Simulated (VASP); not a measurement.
# SnO in VASP: relaxation of the atoms with PBE+D3(BJ)

Aim: the relaxation of the atoms of SnO with PBE+D3(BJ).

Program: VASP 6.6.1. These are calculated values, not measurements. Logs are shortened: lines on timing, memory, paths and dates and some standing lists are left out, and cuts for length are marked.

### Step 1. The cell of the first run

The cell holds a slab with vacuum, 4 atoms: a = 3.897 Å, b = 3.897 Å, c = 30.634 Å, α = 90.00°, β = 90.00°, γ = 90.00°.

### Step 2. Relaxation of the atoms, PBE+D3(BJ) (biaxial strain +0.020)

Contents of INCAR:

```
SYSTEM = SnO
ALGO = Normal
DIPOL = 0.5 0.5 0.500
EDIFF = 1E-6
EDIFFG = -0.01
ENCUT = 520
GGA = PE
IBRION = 2
IDIPOL = 3
ISIF = 2
ISMEAR = 0
IVDW = 12
KPAR = 4
LASPH = .TRUE.
LCHARG = .FALSE.
LDIPOL = .TRUE.
LREAL = .FALSE.
LWAVE = .FALSE.
NELM = 60
NSW = 60
PREC = Accurate
SIGMA = 0.02
```

Contents of KPOINTS:

```
k-points
0
G
  6 6 1
  0 0 0
```

Contents of POSCAR:

```
SnO
1.0
    3.8970639219      0.0000054994      0.0000000000
   -0.0000053324      3.8970639219      0.0000000000
    0.0000000000      0.0000000000     30.6344298968
Sn O
2 2
Direct
    0.9998505288      0.9998505288      0.4614165615
    0.4998494254      0.4998494254      0.5385847816
    0.9998515282      0.4998510770      0.5000006575
    0.4998510770      0.9998515282      0.5000006575
```

Potentials or basis: VASP PAW PBE potentials, release 64 (Sn_d, O).

The run is started by

```bash
> cat potpaw_PBE.64/Sn_d/POTCAR potpaw_PBE.64/O/POTCAR > POTCAR
> mpirun -np 4 vasp_std > vasp.out
```

OUTCAR:

```text
SYSTEM = SnO
   EDIFF = 1E-6
   EDIFFG = -0.01
   ENCUT = 520
   GGA = PE
   IBRION = 2
   ISIF = 2
   ISMEAR = 0
   IVDW = 12
   LASPH = .TRUE.
   LREAL = .FALSE.
   NELM = 60
   NSW = 60
   PREC = Accurate
 IVDW          = 12

 ion  position               nearest neighbor table
   1  1.000  1.000  0.461-   3 2.28   4 2.28   3 2.28   4 2.28   2 3.63   2 3.63   2 3.63   2 3.63

   2  0.500  0.500  0.539-   4 2.28   3 2.28   4 2.28   3 2.28   1 3.63   1 3.63   1 3.63   1 3.63

   3  1.000  0.500  0.500-   2 2.28   1 2.28   1 2.28   2 2.28
   4  0.500  1.000  0.500-   2 2.28   1 2.28   1 2.28   2 2.28

  LATTYP: Found a simple tetragonal cell.
 ALAT       =     3.8970639219
 C/A-ratio  =     7.8609000290

  Lattice vectors:

 A1 = (   3.8970639219,   0.0000054994,   0.0000000000)
 A2 = (  -0.0000053324,   3.8970639219,   0.0000000000)
 A3 = (   0.0000000000,   0.0000000000,  30.6344298968)

Analysis of symmetry for initial positions (statically):
=====================================================================
 Subroutine PRICEL returns:
 Original cell was already a primitive cell.

 Routine SETGRP: Setting up the symmetry group for a
 simple tetragonal supercell.

 Subroutine GETGRP returns: Found 16 space group operations
 (whereof  2 operations were pure point group operations)
 out of a pool of 16 trial point group operations.

The static configuration has the point symmetry C_1h.
 The point group associated with its full space group is D_4h.

Analysis of symmetry for dynamics (positions and initial velocities):
=====================================================================
 Subroutine PRICEL returns:
 Original cell was already a primitive cell.

 Routine SETGRP: Setting up the symmetry group for a
 simple tetragonal supercell.

 Subroutine GETGRP returns: Found 16 space group operations
 (whereof  2 operations were pure point group operations)
 out of a pool of 16 trial point group operations.

The dynamic configuration has the point symmetry C_1h.
 The point group associated with its full space group is D_4h.

 Subroutine INISYM returns: Found 16 space group operations
 (whereof  2 operations are pure point group operations),
 and found     1 'primitive' translations

----------------------------------------------------------------------------------------

                                     Primitive cell

  volume of cell :     465.2484

  direct lattice vectors                    reciprocal lattice vectors
     3.897063922  0.000005499  0.000000000     0.256603438  0.000000351  0.000000000
    -0.000005332  3.897063922  0.000000000    -0.000000362  0.256603438  0.000000000
     0.000000000  0.000000000 30.634429897     0.000000000  0.000000000  0.032643010

  length of vectors
     3.897063922  3.897063922 30.634429897     0.256603438  0.256603438  0.032643010

  position of ions in fractional coordinates (direct lattice)
     0.999850529  0.999850529  0.461416562
     0.499849425  0.499849425  0.538584782
     0.999851528  0.499851077  0.500000658
     0.499851077  0.999851528  0.500000658

  ion indices of the primitive-cell ions
   primitive index   ion index
                 1           1
                 2           2
                 3           3
                 4           4

----------------------------------------------------------------------------------------

 KPOINTS: k-points

Automatic generation of k-mesh.
 Grid dimensions read from file:
 generate k-points for:    6    6    1

 Generating k-lattice:

  Cartesian coordinates                     Fractional coordinates (reciprocal lattice)
     0.042767240  0.000000059  0.000000000     0.166666667  0.000000000  0.000000000
    -0.000000060  0.042767240  0.000000000     0.000000000  0.166666667  0.000000000
     0.000000000  0.000000000  0.032643010     0.000000000  0.000000000  1.000000000

  Length of vectors
     0.042767240  0.042767240  0.032643010

  Shift w.r.t. Gamma in fractional coordinates (k-lattice)
     0.000000000  0.000000000  0.000000000

 Subroutine IBZKPT returns following result:
 ===========================================

 Found     10 irreducible k-points:

 Following reciprocal coordinates:
            Coordinates               Weight
  0.000000  0.000000  0.000000      1.000000
  0.166667  0.000000  0.000000      4.000000
  0.333333  0.000000  0.000000      4.000000
  0.500000  0.000000  0.000000      2.000000
  0.166667  0.166667  0.000000      4.000000
  0.333333  0.166667  0.000000      8.000000
  0.500000  0.166667  0.000000      4.000000
  0.333333  0.333333  0.000000      4.000000
  0.500000  0.333333  0.000000      4.000000
  0.500000  0.500000  0.000000      1.000000
   k-points           NKPTS =     10   k-points in BZ     NKDIM =     10   number of bands    NBANDS=     24
   number of dos      NEDOS =    301   number of ions     NIONS =      4
   total plane-waves  NPLWV = 216000
   dimension x,y,z NGX =    30 NGY =   30 NGZ =  240
   dimension x,y,z NGXF=    60 NGYF=   60 NGZF=  480
   ions per type =               2   2
   NGX,Y,Z   is equivalent  to a cutoff of  12.80, 12.80, 13.02 a.u.
   NGXF,Y,Z  is equivalent  to a cutoff of  25.60, 25.60, 26.05 a.u.
 SYSTEM =  SnO
   PREC   = accura    normal or accurate (medium, high low for compatibility)
   ISTART =      0    job   : 0-new  1-cont  2-samecut
   ICHARG =      2    charge: 1-file 2-atom 10-const
   ISPIN  =      1    spin polarized calculation?
   LNONCOLLINEAR =      F non collinear calculations
   LSORBIT =      F    spin-orbit coupling
   LASPH  =      T    aspherical Exc in radial PAW
   ENCUT  =  520.0 eV  38.22 Ry    6.18 a.u.   7.25  7.25 56.96*2*pi/ulx,y,z
   NELM   =     60;   NELMIN=  2; NELMDL= -5     # of ELM steps
   EDIFF  = 0.1E-05   stopping-criterion for ELM
   LREAL  =      F    real-space projection
   EDIFFG = -.1E-01   stopping-criterion for IOM
   NSW    =     60    number of steps for IOM
   IBRION =      2    ionic relax: 0-MD 1-quasi-New 2-CG
   NFREE  =      1    steps in history (QN), initial steepest desc. (CG)
   ISIF   =      2    stress and relaxation
   ISYM   =      2    0-nonsym 1-usesym 2-fastsym
   POTIM  = 0.5000    time-step for ionic-motion
   TEBEG  =    0.0;   TEEND  =   0.0 temperature during run
   PSTRESS=    0.0 pullay stress
   NELECT =      40.0000    total number of electrons
   NUPDOWN=      -1.0000    fix difference up-down
   EMIN   =  10.00;   EMAX   =-10.00  energy-range for DOS
   EFERMI =   0.00;   METHOD = LEGACY
   ISMEAR =     0;   SIGMA  =   0.02  broadening in eV -4-tet -1-fermi 0-gaus
   EFERMI_NEDOS =   21; number of points for ismear=-14 and -15
   IALGO  =     38    algorithm
   IMIX   =      4    mixing-type and parameters
     AMIX     =   0.40;   BMIX     =  1.00
     AMIX_MAG =   1.60;   BMIX_MAG =  1.00
  volume/ion in A,a.u.               =     116.31       784.91
  Fermi-wavevector in a.u.,A,eV,Ry     =   0.722548  1.365417  7.103265  0.522075
  Thomas-Fermi vector in A             =   1.812538
   LORBIT       =      0    0 simple, 1 ext, 2 COOP (PROOUT), +10 PAW based schemes
   GGA     = PE    functional components
   LHFCALC =     F    Hartree Fock is set to
   AEXX    =    0.0000 exact exchange contribution
   IVDW    =    12    specifies the selected vdW correction
   LEPSILON=     F    determine dielectric tensor
   LRPA    =     F    only Hartree local field effects (RPA)
 conjugate gradient relaxation of ions
 non-spin polarized calculation
 Gauss-broadening in eV      SIGMA  =   0.02
  energy-cutoff  :      520.00
  volume of cell :      465.25
 maximum number of plane-waves:     12572
 NGX is ok and might be reduce to    30

 dipolmoment           0.000000      0.000000     -0.000000 electrons x Angstroem

--------------------------------------- Ionic step        1  -------------------------------------------

 number of electron      39.9999985 magnetization

 Free energy of the ion-electron system (eV)
  ---------------------------------------------------
  ext. energy  EPLUGINS =         0.00000000
  ---------------------------------------------------
  free energy    TOTEN  =       -22.57000289 eV

  energy without entropy =      -22.57000289  energy(sigma->0) =      -22.57000289

------------------------ aborting loop because EDIFF is reached ----------------------------------------

 Edisp (eV)   -0.52610

 E8    (eV) :    -0.2381

  FORCE on cell =-STRESS in cart. coord.  units (eV):
  Direction    XX          YY          ZZ          XY          YZ          ZX
  --------------------------------------------------------------------------------------
  -------------------------------------------------------------------------------------
  Total      -1.72787    -1.72787    -0.86171    -0.00000     0.00000     0.00000
  in kB      -5.95026    -5.95026    -2.96747    -0.00000     0.00000     0.00000
  external pressure =       -4.96 kB  Pullay stress =        0.00 kB
[... 65 lines left out ...]
  energy  without entropy=      -23.1027402861  energy(sigma->0) =      -23.10274029

--------------------------------------- Ionic step        3  -------------------------------------------

 number of electron      39.9999989 magnetization

 dipolmoment           0.000000      0.000000      0.000005 electrons x Angstroem

 Free energy of the ion-electron system (eV)
  ---------------------------------------------------
  ext. energy  EPLUGINS =         0.00000000
  ---------------------------------------------------
  free energy    TOTEN  =       -22.57538515 eV

  energy without entropy =      -22.57538515  energy(sigma->0) =      -22.57538515

 E-fermi :  -3.4060     XC(G=0):  -2.0560

 val. band max:       -3.5670919432   @ k =   0.1667   0.1667   0.0000
 cond. band min:      -0.7318710651   @ k =   0.0000   0.0000   0.0000
 fundamental gap:      2.8352208781
 Fermi energy:        -3.4059783842

 k-point     1 :       0.0000    0.0000    0.0000
  band No.  band energies     occupation
      1     -24.1780      2.00000
      2     -23.8467      2.00000
      3     -23.8278      2.00000
      4     -23.8278      2.00000
      5     -23.8115      2.00000
      6     -23.7901      2.00000
[... 259 lines left out ...]
     23       1.6052      0.00000
     24       1.6052      0.00000

------------------------ aborting loop because EDIFF is reached ----------------------------------------

 vacuum level on the upper side and lower side of the slab       (xc-potential included)        -0.005        -0.006

 Edisp (eV)   -0.52763

 E8    (eV) :    -0.2388

  FORCE on cell =-STRESS in cart. coord.  units (eV):
  Direction    XX          YY          ZZ          XY          YZ          ZX
  --------------------------------------------------------------------------------------
  -------------------------------------------------------------------------------------
  Total      -1.31709    -1.31709    -0.08595    -0.00000    -0.00000     0.00000
  in kB      -4.53567    -4.53567    -0.29599    -0.00000    -0.00000     0.00000
  external pressure =       -3.12 kB  Pullay stress =        0.00 kB
[... 19 lines left out ...]
  FREE ENERGIE OF THE ION-ELECTRON SYSTEM (eV)
  ---------------------------------------------------
  free  energy   TOTEN  =       -23.1030164878 eV

  energy  without entropy=      -23.1030164878  energy(sigma->0) =      -23.10301649

 reached required accuracy - stopping structural energy minimisation

 vacuum level on the upper side and lower side of the slab         1.704         1.704
```

Run time: 3 min. Hardware: 4 MPI ranks of Oxide Virtual Turin-like, shared host; peak memory 0.59 GiB.

Results:

```yaml
Free_energy: -23.1030 eV
Energy_gained_by_relaxing: 1.7 meV/atom
Ionic_steps: 3
Band_gap_on_the_k_mesh: 2.84 eV (least direct gap 2.85 eV)
Dispersion_energy_per_atom: -0.132 eV
```

The path:
```tsv
step	energy change (eV)	largest force (eV/Å)	pressure (GPa)
1	0.0000	0.3378	-0.50
2	-0.0066	0.0679	-0.34
3	-0.0069	0.0019	-0.31
```

Final structure:
```
CELL_PARAMETERS angstrom
3.89706 0.00001 0.00000
-0.00001 3.89706 0.00000
0.00000 0.00000 30.63443
ATOMIC_POSITIONS crystal
Sn 0.99985 0.99985 0.46208
Sn 0.49985 0.49985 0.53792
O 0.99985 0.49985 0.50000
O 0.49985 0.99985 0.50000
```

Caveat: the cell differs from its parent crystal (biaxial strain +0.020); spin-orbit coupling is left out, which moves the levels of the heavy elements.
